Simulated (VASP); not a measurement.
**NiO: single point with PBEsol+U**

NiO:

```
Ni O
1.0
     0.00000    2.09131    2.09131
     4.18262    2.09131    2.09131
     4.18262    4.18262    0.00000
Ni O
2 2
Direct
  0.00000 0.00000 0.00000
  0.00000 0.00000 0.50000
  0.50000 0.50000 0.00000
  0.50000 0.50000 0.50000
```

```
Program             : VASP 6.6.1
Task                : single point
Functional          : PBEsol
Potentials or basis : VASP PAW PBE potentials, release 64 (Ni, O)
Cutoff              : 600 eV
k mesh              : 9 × 9 × 9
Occupations         : gaussian, width 0.05 eV
Spin                : collinear spin, ferromagnetic start
Starting moments    : [1.74, 1.74, 0.17, 0.17] μB
Fixed moment        : 3.6 μB
Hubbard terms       : Ni d U = 5.5 eV
```

| Item | Value |
| --- | --- |
| Pressure | -9.1 GPa |
| Net moment | 3.60 μB per cell |
| Site moments | Ni +1.67; O +0.13 μB |
| Valence electrons inside the program's atomic spheres | Ni 9.03; O 4.97 |

Eigenvalues of the final occupation matrices:
```tsv
site	spin	trace	eigenvalues
site 1 d	1	4.97	0.98 0.98 0.98 1.02 1.02
site 1 d	2	3.33	0.19 0.20 0.98 0.98 0.98
site 2 d	1	4.97	0.98 0.98 0.98 1.02 1.02
site 2 d	2	3.33	0.19 0.20 0.98 0.98 0.98
```

It took 8.1 min on 1 thread of Oxide Virtual Turin-like Processor, with other jobs on the host, peak memory 0.3 GiB.

Caveat: the cell stands under tension; the PAW data sets were made with another functional, which shifts forces and pressure a little; the total moment is fixed, so each spin has its own Fermi level and the state may be an excited one. The state reached can hang on the start; a lower one may exist.
